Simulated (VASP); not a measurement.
# Ge2TeO4 (P2/m) in VASP: single point with PBE

Aim: the single point of Ge2TeO4 with PBE.

Everything below comes from runs of VASP 6.6.1. Logs are shortened: lines on timing, memory, paths and dates and some standing lists are left out, and cuts for length are marked.

### Step 1. The cell of the first run

The structure is monoclinic, space group P2/m (No. 10). The conventional cell has a = 5.456 Å, b = 3.496 Å, c = 5.654 Å, α = 90.00°, β = 106.42°, γ = 90.00°. Ge (site symmetry 2/m) has 6 O at 2.29 to 2.51 Å within 3.0 Å. Within 3.0 Å of Ge (site symmetry 2/m) lie 6 O at 2.27 to 2.31 Å. Te (site symmetry 2/m) has 6 O at 2.18 to 2.32 Å within 2.9 Å. O (site symmetry m) has 3 Ge at 2.31 to 2.51 Å and 2 Te at 2.32 Å and 3 O at 3.06 to 3.09 Å within 3.1 Å. Within 3.1 Å of O (site symmetry m) lie 1 Te at 2.18 Å and 3 Ge at 2.27 to 2.29 Å and 3 O at 2.91 to 3.09 Å.

The cell was generated, and may not be a known phase.

### Step 2. Single point, PBE

Contents of INCAR:

```
SYSTEM = Ge2TeO4
ALGO = Normal
EDIFF = 1E-6
ENCUT = 600
GGA = PE
GGA_COMPAT = .FALSE.
ISIF = 2
ISMEAR = 0
LASPH = .TRUE.
LCHARG = .FALSE.
LREAL = .FALSE.
LWAVE = .FALSE.
NBANDS = 38
NELM = 120
PREC = Accurate
SIGMA = 0.15
```

Contents of KPOINTS:

```
k-points
0
G
  2 3 2
  0 0 0
```

Contents of POSCAR:

```
Ge2TeO4
1.0
    5.4555724837      0.0000000000      0.0689045420
    0.0000000000      3.4960820007      0.0000000000
   -1.6665539779      0.0000000000      5.4029193170
Ge Te O
2 1 4
Direct
    0.0000000000      0.0000000000      0.0000000000
    0.5000000000      0.5000000000      0.0000000000
    0.5000000000      0.0000000000      0.5000000000
    0.7385247176      0.5000000000      0.7213491518
    0.2892198369      0.0000000000      0.7745603567
    0.2614752824      0.5000000000      0.2786508482
    0.7107801631      0.0000000000      0.2254396433
```

Potentials or basis: VASP PAW PBE potentials, release 64 (Ge_d, Te, O).

Run with:

```bash
> cat potpaw_PBE.64/Ge_d/POTCAR potpaw_PBE.64/Te/POTCAR potpaw_PBE.64/O/POTCAR > POTCAR
> mpirun -np 1 vasp_std > vasp.out
```

OUTCAR:

```text
SYSTEM = Ge2TeO4
   EDIFF = 1E-6
   ENCUT = 600
   GGA = PE
   ISIF = 2
   ISMEAR = 0
   LASPH = .TRUE.
   LREAL = .FALSE.
   NELM = 120
   PREC = Accurate

 ion  position               nearest neighbor table
   1  0.000  0.000  0.000-   5 2.29   7 2.29
   2  0.500  0.500  0.000-   5 2.27   7 2.27   5 2.27   7 2.27   6 2.31   4 2.31
   3  0.500  0.000  0.500-   5 2.18   7 2.18   6 2.32   4 2.32   4 2.32   6 2.32
   4  0.739  0.500  0.721-   2 2.31   3 2.32   3 2.32
   5  0.289  0.000  0.775-   3 2.18   2 2.27   2 2.27   1 2.29
   6  0.261  0.500  0.279-   2 2.31   3 2.32   3 2.32
   7  0.711  0.000  0.225-   3 2.18   2 2.27   2 2.27   1 2.29

  LATTYP: Found a simple monoclinic cell.
 ALAT       =     5.4560076027
 B/A-ratio  =     0.6407765999
 C/A-ratio  =     1.0363087062
 COS(beta)  =    -0.2826594283

  Lattice vectors:

 A1 = (   5.4555724837,   0.0000000000,   0.0689045420)
 A2 = (   0.0000000000,   3.4960820007,   0.0000000000)
 A3 = (  -1.6665539779,   0.0000000000,   5.4029193170)

Analysis of symmetry for initial positions (statically):
=====================================================================
 Subroutine PRICEL returns:
 Original cell was already a primitive cell.

 Routine SETGRP: Setting up the symmetry group for a
 simple monoclinic supercell.

 Subroutine GETGRP returns: Found  4 space group operations
 (whereof  4 operations were pure point group operations)
 out of a pool of  4 trial point group operations.

The static configuration has the point symmetry C_2h.

Analysis of symmetry for dynamics (positions and initial velocities):
=====================================================================
 Subroutine PRICEL returns:
 Original cell was already a primitive cell.

 Routine SETGRP: Setting up the symmetry group for a
 simple monoclinic supercell.

 Subroutine GETGRP returns: Found  4 space group operations
 (whereof  4 operations were pure point group operations)
 out of a pool of  4 trial point group operations.

The dynamic configuration has the point symmetry C_2h.

 Subroutine INISYM returns: Found  4 space group operations
 (whereof  4 operations are pure point group operations),
 and found     1 'primitive' translations

----------------------------------------------------------------------------------------

                                     Primitive cell

  volume of cell :     103.4520

  direct lattice vectors                    reciprocal lattice vectors
     5.455572484  0.000000000  0.068904542     0.182587493  0.000000000  0.056319907
     0.000000000  3.496082001  0.000000000     0.000000000  0.286034481  0.000000000
    -1.666553978  0.000000000  5.402919317    -0.002328576  0.000000000  0.184366866

  length of vectors
     5.456007603  3.496082001  5.654108180     0.191076227  0.286034481  0.184381571

  position of ions in fractional coordinates (direct lattice)
     0.000000000  0.000000000  0.000000000
     0.500000000  0.500000000  0.000000000
     0.500000000  0.000000000  0.500000000
     0.738524718  0.500000000  0.721349152
     0.289219837  0.000000000  0.774560357
     0.261475282  0.500000000  0.278650848
     0.710780163  0.000000000  0.225439643

  ion indices of the primitive-cell ions
   primitive index   ion index
                 1           1
                 2           2
                 3           3
                 4           4
                 5           5
                 6           6
                 7           7

----------------------------------------------------------------------------------------

 KPOINTS: k-points

Automatic generation of k-mesh.
 Grid dimensions read from file:
 generate k-points for:    2    3    2

 Generating k-lattice:

  Cartesian coordinates                     Fractional coordinates (reciprocal lattice)
     0.091293746  0.000000000  0.028159953     0.500000000  0.000000000  0.000000000
     0.000000000  0.095344827  0.000000000     0.000000000  0.333333333  0.000000000
    -0.001164288  0.000000000  0.092183433     0.000000000  0.000000000  0.500000000

  Length of vectors
     0.095538113  0.095344827  0.092190785

  Shift w.r.t. Gamma in fractional coordinates (k-lattice)
     0.000000000  0.000000000  0.000000000

 Subroutine IBZKPT returns following result:
 ===========================================

 Found      8 irreducible k-points:

 Following reciprocal coordinates:
            Coordinates               Weight
  0.000000  0.000000  0.000000      1.000000
  0.500000  0.000000 -0.000000      1.000000
  0.000000  0.333333  0.000000      2.000000
  0.500000  0.333333 -0.000000      2.000000
  0.000000  0.000000  0.500000      1.000000
  0.500000  0.000000  0.500000      1.000000
  0.000000  0.333333  0.500000      2.000000
  0.500000  0.333333  0.500000      2.000000
   k-points           NKPTS =      8   k-points in BZ     NKDIM =      8   number of bands    NBANDS=     38
   number of dos      NEDOS =    301   number of ions     NIONS =      7
   total plane-waves  NPLWV =  64512
   dimension x,y,z NGX =    48 NGY =   28 NGZ =   48
   dimension x,y,z NGXF=    96 NGYF=   56 NGZF=   96
   ions per type =               2   1   4
   NGX,Y,Z   is equivalent  to a cutoff of  14.63, 13.31, 14.11 a.u.
   NGXF,Y,Z  is equivalent  to a cutoff of  29.25, 26.63, 28.23 a.u.
 SYSTEM =  Ge2TeO4
   PREC   = accura    normal or accurate (medium, high low for compatibility)
   ISTART =      0    job   : 0-new  1-cont  2-samecut
   ICHARG =      2    charge: 1-file 2-atom 10-const
   ISPIN  =      1    spin polarized calculation?
   LNONCOLLINEAR =      F non collinear calculations
   LSORBIT =      F    spin-orbit coupling
   LASPH  =      T    aspherical Exc in radial PAW
   ENCUT  =  600.0 eV  44.10 Ry    6.64 a.u.  10.90  6.98 11.29*2*pi/ulx,y,z
   NELM   =    120;   NELMIN=  2; NELMDL= -5     # of ELM steps
   EDIFF  = 0.1E-05   stopping-criterion for ELM
   LREAL  =      F    real-space projection
[... 7 lines left out ...]
   TEBEG  =    0.0;   TEEND  =   0.0 temperature during run
   PSTRESS=    0.0 pullay stress
   NELECT =      58.0000    total number of electrons
   NUPDOWN=      -1.0000    fix difference up-down
   EMIN   =  10.00;   EMAX   =-10.00  energy-range for DOS
   EFERMI =   0.00;   METHOD = LEGACY
   ISMEAR =     0;   SIGMA  =   0.15  broadening in eV -4-tet -1-fermi 0-gaus
   EFERMI_NEDOS =   21; number of points for ismear=-14 and -15
   IALGO  =     38    algorithm
   IMIX   =      4    mixing-type and parameters
     AMIX     =   0.40;   BMIX     =  1.00
     AMIX_MAG =   1.60;   BMIX_MAG =  1.00
  volume/ion in A,a.u.               =      14.78        99.73
  Fermi-wavevector in a.u.,A,eV,Ry     =   1.349909  2.550958 24.793273  1.822254
  Thomas-Fermi vector in A             =   2.477457
   LORBIT       =      0    0 simple, 1 ext, 2 COOP (PROOUT), +10 PAW based schemes
   GGA     = PE    functional components
   LHFCALC =     F    Hartree Fock is set to
   AEXX    =    0.0000 exact exchange contribution
   IVDW    =     0    specifies the selected vdW correction
   LEPSILON=     F    determine dielectric tensor
   LRPA    =     F    only Hartree local field effects (RPA)
 non-spin polarized calculation
 Gauss-broadening in eV      SIGMA  =   0.15
  energy-cutoff  :      600.00
  volume of cell :      103.45
 maximum number of plane-waves:      3470
 NGX is ok and might be reduce to    48

 number of electron      57.9999993 magnetization

 Free energy of the ion-electron system (eV)
  ---------------------------------------------------
  ext. energy  EPLUGINS =         0.00000000
  ---------------------------------------------------
  free energy    TOTEN  =       -36.13538370 eV

  energy without entropy =      -36.10037044  energy(sigma->0) =      -36.11787707

 E-fermi :   5.7292     XC(G=0): -10.3429

 val. band max:        5.6986858256   @ k =   0.0000   0.3333   0.0000
 cond. band min:       5.7313489885   @ k =   0.5000   0.3333  -0.0000
 fundamental gap:      0.0326631629
 Fermi energy:         5.7292007420

 k-point     1 :       0.0000    0.0000    0.0000
  band No.  band energies     occupation
      1     -19.8862      2.00000
      2     -19.8648      2.00000
      3     -19.8525      2.00000
      4     -19.8503      2.00000
      5     -19.8401      2.00000
      6     -18.9949      2.00000
[... 30 lines left out ...]
     37      11.3262      0.00000
     38      11.5335      0.00000

 k-point     2 :       0.5000    0.0000   -0.0000
  band No.  band energies     occupation
      1     -19.8858      2.00000
      2     -19.8643      2.00000
      3     -19.8523      2.00000
      4     -19.8497      2.00000
      5     -19.8398      2.00000
      6     -18.9958      2.00000
[... 30 lines left out ...]
     37      10.4850      0.00000
     38      11.5154      0.00000

 k-point     3 :       0.0000    0.3333    0.0000
  band No.  band energies     occupation
      1     -19.8743      2.00000
      2     -19.8722      2.00000
      3     -19.8575      2.00000
      4     -19.8475      2.00000
      5     -19.8387      2.00000
      6     -18.9846      2.00000
[... 30 lines left out ...]
     37      10.8307      0.00000
     38      11.0501      0.00000

 k-point     4 :       0.5000    0.3333   -0.0000
  band No.  band energies     occupation
      1     -19.8749      2.00000
      2     -19.8720      2.00000
      3     -19.8576      2.00000
      4     -19.8479      2.00000
      5     -19.8389      2.00000
      6     -18.9844      2.00000
[... 30 lines left out ...]
     37      10.9943      0.00000
     38      11.9828      0.00000

 k-point     5 :       0.0000    0.0000    0.5000
  band No.  band energies     occupation
      1     -19.8861      2.00000
      2     -19.8648      2.00000
      3     -19.8525      2.00000
      4     -19.8505      2.00000
      5     -19.8400      2.00000
      6     -18.9951      2.00000
[... 30 lines left out ...]
     37      11.6451      0.00000
     38      11.7229      0.00000

 k-point     6 :       0.5000    0.0000    0.5000
  band No.  band energies     occupation
      1     -19.8858      2.00000
      2     -19.8643      2.00000
      3     -19.8523      2.00000
      4     -19.8502      2.00000
      5     -19.8398      2.00000
      6     -18.9960      2.00000
[... 30 lines left out ...]
     37      10.7629      0.00000
     38      11.5633      0.00000

 k-point     7 :       0.0000    0.3333    0.5000
  band No.  band energies     occupation
      1     -19.8744      2.00000
      2     -19.8721      2.00000
      3     -19.8575      2.00000
      4     -19.8477      2.00000
      5     -19.8387      2.00000
      6     -18.9842      2.00000
[... 30 lines left out ...]
     37      11.0864      0.00000
     38      11.6251      0.00000

 k-point     8 :       0.5000    0.3333    0.5000
  band No.  band energies     occupation
      1     -19.8748      2.00000
      2     -19.8720      2.00000
      3     -19.8576      2.00000
      4     -19.8482      2.00000
      5     -19.8389      2.00000
      6     -18.9841      2.00000
[... 30 lines left out ...]
     37      11.2287      0.00000
     38      11.7192      0.00000

------------------------ aborting loop because EDIFF is reached ----------------------------------------

  FORCE on cell =-STRESS in cart. coord.  units (eV):
  Direction    XX          YY          ZZ          XY          YZ          ZX
  --------------------------------------------------------------------------------------
  -------------------------------------------------------------------------------------
  Total       -0.3096380     -0.0966754     -0.2721164      0.0000000      0.0000000      0.1017439
  in kB       -4.7954097     -1.4972267     -4.2143074      0.0000000      0.0000000      1.5757224
  external PRESSURE =      -3.5023146 kB  Pullay stress =       0.0000000 kB

 VOLUME and BASIS-vectors are now :
 -----------------------------------------------------------------------------
  energy-cutoff  :      600.00
  volume of cell :      103.45
      direct lattice vectors                 reciprocal lattice vectors
     5.455572484  0.000000000  0.068904542     0.182587493  0.000000000  0.056319907
     0.000000000  3.496082001  0.000000000     0.000000000  0.286034481  0.000000000
    -1.666553978  0.000000000  5.402919317    -0.002328576  0.000000000  0.184366866

 POSITION                                       TOTAL-FORCE (eV/Angst)
 -----------------------------------------------------------------------------------
      0.00000      0.00000      0.00000         0.000000      0.000000      0.000000
      2.72779      1.74804      0.03445         0.000000      0.000000      0.000000
      1.89451      0.00000      2.73591         0.000000      0.000000      0.000000
      2.82691      1.74804      3.94828        -0.006437      0.000000     -0.001764
      0.28701      0.00000      4.20482        -0.038430      0.000000      0.009939
      0.96211      1.74804      1.52354         0.006437     -0.000000      0.001764
      3.50201      0.00000      1.26701         0.038430     -0.000000     -0.009939
 -----------------------------------------------------------------------------------
    total drift:                               -0.000000     -0.000000     -0.000000

  FREE ENERGIE OF THE ION-ELECTRON SYSTEM (eV)
  ---------------------------------------------------
  free  energy   TOTEN  =       -36.1353837020 eV

  energy  without entropy=      -36.1003704351  energy(sigma->0) =      -36.11787707
```

Wall time 68 s (1 thread of Intel Xeon 8481C, shared host); peak memory 0.26 GiB.

What came out:

| Property | Result |
| --- | --- |
| Free energy | -36.1354 eV |
| Pressure | -0.4 GPa |
| Largest force | 0.040 eV/Å |
| Band gap on the k mesh | zero (bands 29 and 30 overlap by 0.26 eV) |

Forces on the atoms (eV/Å):
```
Ge   0.000  0.000  0.000
Ge   0.000  0.000  0.000
Te   0.000  0.000  0.000
O   -0.006  0.000 -0.002
O   -0.038  0.000  0.010
O    0.006  0.000  0.002
O    0.038  0.000 -0.010
```

Stress tensor (GPa, compression positive):
```
-0.48  0.00  0.16
 0.00 -0.15  0.00
 0.16  0.00 -0.42
```

Caveat: the k points lie up to 0.60 Å⁻¹ apart; spin-orbit coupling is left out, which moves the levels of the heavy elements.

The gap in the log of VASP goes by the Fermi energy; the results here count the filled bands.